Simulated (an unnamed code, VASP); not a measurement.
# One calculation of V3F, two programs

File INCAR:

```
PREC     = Accurate       # precision mode
ENCUT    = 600            # plane-wave cutoff, eV
EDIFF    = 1E-6           # SCF threshold, eV
ISMEAR   = 0              # smearing method
SIGMA    = 0.1            # smearing width, eV
LREAL    = F              # projectors in reciprocal space
LASPH    = T              # aspherical terms in the spheres
NELM     = 80             # most SCF steps
ALGO     = Normal         # electronic algorithm
ISIF     = 3              # what is computed and relaxed
LWAVE    = F              # write WAVECAR
LCHARG   = F              # write CHGCAR
GGA      = PE             # functional
IBRION   = 2              # ionic algorithm
NSW      = 100            # ionic steps
EDIFFG   = -0.01          # ionic threshold
```

KPOINTS

```
regular mesh
0
Gamma
  12 12 12
```

The input POSCAR:

```
V3F
1.0
    3.7158414505      0.0000000000      0.0000000000
    0.0000000000      3.7158414505      0.0000000000
    0.0000000000      0.0000000000      3.7158414505
V F
3 1
Direct
    0.0000000000      0.5000000000      0.5000000000
    0.5000000000      0.0000000000      0.5000000000
    0.5000000000      0.5000000000      0.0000000000
    0.0000000000      0.0000000000      0.0000000000
```

Input for the unnamed code:

```yaml
crystal:
  lattice:
    - [3.7158414505, 0.0, 0.0]
    - [0.0, 3.7158414505, 0.0]
    - [0.0, 0.0, 3.7158414505]
  atoms:
    - { symbol: V, position: [0.0, 0.5, 0.5] }
    - { symbol: V, position: [0.5, 0.0, 0.5] }
    - { symbol: V, position: [0.5, 0.5, 0.0] }
    - { symbol: F, position: [0.0, 0.0, 0.0] }
basis:
  ecutwfc: 420
kpoints:
  mp_grid: { grid: [12, 12, 12] }
hamiltonian:
  xc: pbe
scf:
  occupations: { method: gaussian, width: 0.1 }
output:
  forces: true
  stress: true
  eigenvalues: true
relax:
  adjacent_minimum: "off"
  f_tol: 0.01
  max_steps: 80
  cell: { stress_tol: 0.05 }
```

Alike in both runs: task relaxation of cell and atoms; functional PBE; k mesh 12 × 12 × 12; occupations gaussian, width 0.1 eV; no spin polarisation.

|  | VASP | unnamed code |
| --- | --- | --- |
| version | VASP 6.6.1 | unnamed code |
| potentials or method | VASP PAW PBE potentials, release 64 (V_sv, F) | scalar-relativistic, plane waves, PAW |
| plane-wave cutoff (eV) | 600 | 420 |
| valence electrons in the cell | 46 | 46 |

The unnamed code gave:

```
gap on the k mesh at the Fermi level, each at its own relaxed structure (eV)  : none
relaxed volume (Å³/atom)                                                      : 12.84
relaxed length of the cell vector where the two differ most in proportion (Å) : 3.717
```

What did VASP give for the same quantities?

gap on the k mesh at the Fermi level, each at its own relaxed structure (eV): none; relaxed volume (Å³/atom): 12.83; relaxed length of the cell vector where the two differ most in proportion (Å): 3.716.

A gap of «none» marks a metal or a gap that the smearing closes.

Noted on VASP's run: the relaxation stopped at its first step, so nothing moved.

How long it took:

|  | unnamed code | VASP |
| --- | --- | --- |
| wall time | 27 s | not given |
| run on | 1 thread | 1 core |
| processor | AMD EPYC 7R43 (Zen 3) | Intel Xeon 6975P-C (Granite Rapids) |
| launch command | `dft run input.yaml --threads 1 --pin off --max-ram 2560MiB --backend cpu --events-out ev --progress --plain --runs-dir out` | `mpirun -np 1 vasp_std > vasp.out` |

Each time is that of a single run on a host shared with other jobs, which can slow it. The unnamed code's time covers its whole relaxation, of 3 steps. The unnamed code was a development build. These times show the scale of the cost.
